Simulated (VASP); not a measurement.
# Br (P6_3/mmc) in VASP: further runs

Runs on Br. Level: PBE. Tasks: single point.

Everything below comes from runs of VASP 6.6.1. Logs are shortened: lines on timing, memory, paths and dates and some standing lists are left out, and cuts for length are marked.

**1. The cell of the first run**

The structure is hexagonal, space group P6_3/mmc (No. 194). Conventional cell: a = 3.919 Å, b = 3.919 Å, c = 4.246 Å, α = 90.00°, β = 90.00°, γ = 120.00°. Within 4.3 Å of Br (site symmetry -6m2) lie 14 Br at 3.10 to 4.25 Å.

**2. Single point, PBE**

Contents of INCAR:

```
SYSTEM = Br
  PREC = Accurate
  ENCUT = 520
  EDIFF = 1E-7
  ISMEAR = 1
  SIGMA = 0.02
  LREAL = .False.
  LASPH = .True.
  NELM = 80
  ALGO = Normal
  ISIF = 2
  LWAVE = .False.
  LCHARG = .True.
  GGA = PE
  LELF = .True.
  LVHAR = .True.
  NBANDS = 14
```

Contents of KPOINTS:

```
Automatic mesh
0
Gamma
  13 13 10
  0 0 0
```

Contents of POSCAR:

```
Br
1.0
    3.9185480472      0.0000000000      0.0000000000
   -1.9592740236      3.3935621549      0.0000000000
    0.0000000000      0.0000000000      4.2460924296
Br
2
Direct
    0.3333333333      0.6666666667      0.2500000000
    0.6666666667      0.3333333333      0.7500000000
```

Potentials or basis: VASP PAW PBE potentials, release 64 (Br).

Launch:

```sh
> cat potpaw_PBE.64/Br/POTCAR > POTCAR
> mpirun -np 1 vasp_std > vasp.out
```

OUTCAR:

```text
SYSTEM = Br
   PREC = Accurate
   ENCUT = 520
   EDIFF = 1E-7
   ISMEAR = 1
   LREAL = .False.
   LASPH = .True.
   NELM = 80
   ISIF = 2
   GGA = PE

 ion  position               nearest neighbor table
   1  0.333  0.667  0.250-
   2  0.667  0.333  0.750-

  LATTYP: Found a hexagonal cell.
 ALAT       =     3.9185480472
 C/A-ratio  =     1.0835882012

  Lattice vectors:

 A1 = (   3.9185480472,   0.0000000000,   0.0000000000)
 A2 = (  -1.9592740236,   3.3935621549,   0.0000000000)
 A3 = (   0.0000000000,   0.0000000000,   4.2460924296)

Analysis of symmetry for initial positions (statically):
=====================================================================
 Subroutine PRICEL returns:
 Original cell was already a primitive cell.

 Routine SETGRP: Setting up the symmetry group for a
 hexagonal supercell.

 Subroutine GETGRP returns: Found 24 space group operations
 (whereof 12 operations were pure point group operations)
 out of a pool of 24 trial point group operations.

The static configuration has the point symmetry D_3d.
 The point group associated with its full space group is D_6h.

Analysis of symmetry for dynamics (positions and initial velocities):
=====================================================================
 Subroutine PRICEL returns:
 Original cell was already a primitive cell.

 Routine SETGRP: Setting up the symmetry group for a
 hexagonal supercell.

 Subroutine GETGRP returns: Found 24 space group operations
 (whereof 12 operations were pure point group operations)
 out of a pool of 24 trial point group operations.

The dynamic configuration has the point symmetry D_3d.
 The point group associated with its full space group is D_6h.

 Subroutine INISYM returns: Found 24 space group operations
 (whereof 12 operations are pure point group operations),
 and found     1 'primitive' translations

----------------------------------------------------------------------------------------

                                     Primitive cell

  volume of cell :      56.4638

  direct lattice vectors                    reciprocal lattice vectors
     3.918548047  0.000000000  0.000000000     0.255196565  0.147337805  0.000000000
    -1.959274024  3.393562155  0.000000000     0.000000000  0.294675611  0.000000000
     0.000000000  0.000000000  4.246092430     0.000000000  0.000000000  0.235510653

  length of vectors
     3.918548047  3.918548047  4.246092430     0.294675611  0.294675611  0.235510653

  position of ions in fractional coordinates (direct lattice)
[... 84 lines left out ...]
   NFREE  =      0    steps in history (QN), initial steepest desc. (CG)
   ISIF   =      2    stress and relaxation
   ISYM   =      2    0-nonsym 1-usesym 2-fastsym
   POTIM  = 0.5000    time-step for ionic-motion
   TEBEG  =    0.0;   TEEND  =   0.0 temperature during run
   PSTRESS=    0.0 pullay stress
   NELECT =      14.0000    total number of electrons
   NUPDOWN=      -1.0000    fix difference up-down
   EMIN   =  10.00;   EMAX   =-10.00  energy-range for DOS
   EFERMI =   0.00;   METHOD = LEGACY
   ISMEAR =     1;   SIGMA  =   0.02  broadening in eV -4-tet -1-fermi 0-gaus
   EFERMI_NEDOS =   21; number of points for ismear=-14 and -15
   IALGO  =     38    algorithm
   IMIX   =      4    mixing-type and parameters
     AMIX     =   0.40;   BMIX     =  1.00
     AMIX_MAG =   1.60;   BMIX_MAG =  1.00
  volume/ion in A,a.u.               =      28.23       190.52
  Fermi-wavevector in a.u.,A,eV,Ry     =   1.028476  1.943537 14.391729  1.057762
  Thomas-Fermi vector in A             =   2.162474
   LORBIT       =      0    0 simple, 1 ext, 2 COOP (PROOUT), +10 PAW based schemes
   GGA     = PE    functional components
   LHFCALC =     F    Hartree Fock is set to
   AEXX    =    0.0000 exact exchange contribution
   IVDW    =     0    specifies the selected vdW correction
   LEPSILON=     F    determine dielectric tensor
   LRPA    =     F    only Hartree local field effects (RPA)
 non-spin polarized calculation
 Methfessel and Paxton  Order N= 1 SIGMA  =   0.02
  energy-cutoff  :      520.00
  volume of cell :       56.46
 maximum number of plane-waves:      1546
 NGX is ok and might be reduce to    30

 number of electron      14.0000000 magnetization

 Free energy of the ion-electron system (eV)
  ---------------------------------------------------
  ext. energy  EPLUGINS =         0.00000000
  ---------------------------------------------------
  free energy    TOTEN  =        -2.26392932 eV

  energy without entropy =       -2.26406000  energy(sigma->0) =       -2.26397288

 E-fermi :   1.3535     XC(G=0):  -8.8668

 val. band max:        1.3518242639   @ k =   0.3077   0.0000   0.1000
 cond. band min:       1.3563032400   @ k =   0.3846   0.2308   0.0000
 fundamental gap:      0.0044789761
 Fermi energy:         1.3535090530

 k-point     1 :       0.0000    0.0000    0.0000
  band No.  band energies     occupation
      1     -14.2563      2.00000
      2     -11.7582      2.00000
      3      -2.6456      2.00000
      4      -0.7797      2.00000
      5      -0.7797      2.00000
      6       1.1418      2.00000
      7       1.1418      2.00000
      8       2.2669      0.00000
      9       7.5535      0.00000
     10       8.0870      0.00000
     11      11.8198      0.00000
     12      11.8198      0.00000
     13      13.4141      0.00000
     14      13.4141      0.00000
[... 377 lines left out ...]
      1     -14.0710      2.00000
      2     -11.9235      2.00000
      3      -2.4601      2.00000
      4      -1.0031      2.00000
      5      -0.9810      2.00000
      6       0.5629      2.00000
      7       1.2557      2.00000
      8       1.9043      0.00000
      9       8.2715      0.00000
     10       9.0114      0.00000
     11      10.8538      0.00000
     12      11.6902      0.00000
     13      12.8935      0.00000
     14      13.6701      0.00000

 [... further k-points ...]
[... 5 lines left out ...]
  --------------------------------------------------------------------------------------
  -------------------------------------------------------------------------------------
  Total        0.1583291      0.1583291      0.2888690     -0.0000000      0.0000000      0.0000000
  in kB        4.4926314      4.4926314      8.1967379     -0.0000000      0.0000000      0.0000000
  external PRESSURE =       5.7273335 kB  Pullay stress =       0.0000000 kB

 VOLUME and BASIS-vectors are now :
 -----------------------------------------------------------------------------
  energy-cutoff  :      520.00
  volume of cell :       56.46
      direct lattice vectors                 reciprocal lattice vectors
     3.918548047  0.000000000  0.000000000     0.255196565  0.147337805  0.000000000
    -1.959274024  3.393562155  0.000000000     0.000000000  0.294675611  0.000000000
     0.000000000  0.000000000  4.246092430     0.000000000  0.000000000  0.235510653

 POSITION                                       TOTAL-FORCE (eV/Angst)
 -----------------------------------------------------------------------------------
     -0.00000      2.26237      1.06152         0.000000     -0.000000      0.000000
      1.95927      1.13119      3.18457        -0.000000      0.000000      0.000000
 -----------------------------------------------------------------------------------
    total drift:                               -0.000000      0.000000     -0.000000

  FREE ENERGIE OF THE ION-ELECTRON SYSTEM (eV)
  ---------------------------------------------------
  free  energy   TOTEN  =        -2.2639293168 eV

  energy  without entropy=       -2.2640599969  energy(sigma->0) =       -2.26397288
```

Run time: 27 s. Hardware: 1 thread of AMD EPYC 9R45 (Zen 5), shared host; peak memory 0.19 GiB.

What came out:

* Free energy: -2.2639 eV
* Pressure: 0.6 GPa
* Band gap on the k mesh: zero (bands 7 and 8 overlap by 2.00 eV)

Stress tensor (GPa, compression positive):
```
0.45 0.00 0.00
0.00 0.45 0.00
0.00 0.00 0.82
```

Levels at points of the mesh, in eV from the Fermi level:
| k point | band 4 | band 5 | band 6 | band 7 | band 8 | band 9 | band 10 | band 11 |
| --- | --- | --- | --- | --- | --- | --- | --- | --- |
| (0.00, 0.00, 0.00) | -2.13 | -2.13 | -0.21 | -0.21 | 0.91 | 6.20 | 6.73 | 10.47 |
| (0.00, 0.00, 0.50) | -2.07 | -1.18 | -1.18 | -1.18 | -1.18 | 8.89 | 8.89 | 9.50 |

**3. Single point, PBE**

This run uses another cell than the first one, of 28.81 Å³/atom.

Contents of INCAR:

```
ALGO     = Normal         # electronic algorithm
EDIFF    = 1E-7           # SCF threshold, eV
ENCUT    = 520            # plane-wave cutoff, eV
GGA      = PE             # functional
ISIF     = 2              # what is computed and relaxed
ISMEAR   = 1              # smearing method
LASPH    = T              # aspherical terms in the spheres
LCHARG   = T              # write CHGCAR
LELF     = T              # ELF
LREAL    = F              # projectors in reciprocal space
LVHAR    = T            
LWAVE    = F              # write WAVECAR
NBANDS   = 14             # bands
NELM     = 100            # most SCF steps
PREC     = Accurate       # precision mode
SIGMA    = 0.02           # smearing width, eV
```

Contents of KPOINTS:

```
k-points
0
Gamma
  13 13 10
```

Contents of POSCAR:

```
Br
1.0
    3.9450255264      0.0000000000      0.0000000000
   -1.9725127632      3.4164923245      0.0000000000
    0.0000000000      0.0000000000      4.2747831136
Br
2
Direct
    0.3333333333      0.6666666667      0.2500000000
    0.6666666667      0.3333333333      0.7500000000
```

Potentials or basis: VASP PAW PBE potentials, release 64 (Br).

Launch:

```sh
> cat potpaw_PBE.64/Br/POTCAR > POTCAR
> mpirun -np 1 vasp_std > vasp.out
```

Wall time 28 s (1 thread of AMD EPYC 9R45 (Zen 5), shared host); peak memory 0.19 GiB.

The run converged. Its results:

* Free energy: -2.2659 eV
* Pressure: 0.0 GPa
* Band gap on the k mesh: zero (bands 7 and 8 overlap by 1.93 eV)

Levels at points of the mesh, in eV from the Fermi level:
```
           k point  band 5  band 6  band 7  band 8  band 9  band 10
(0.00, 0.00, 0.00)   -2.07   -0.20   -0.20    0.88    6.29     6.69
(0.00, 0.00, 0.50)   -1.14   -1.14   -1.14   -1.14    8.88     8.88
```
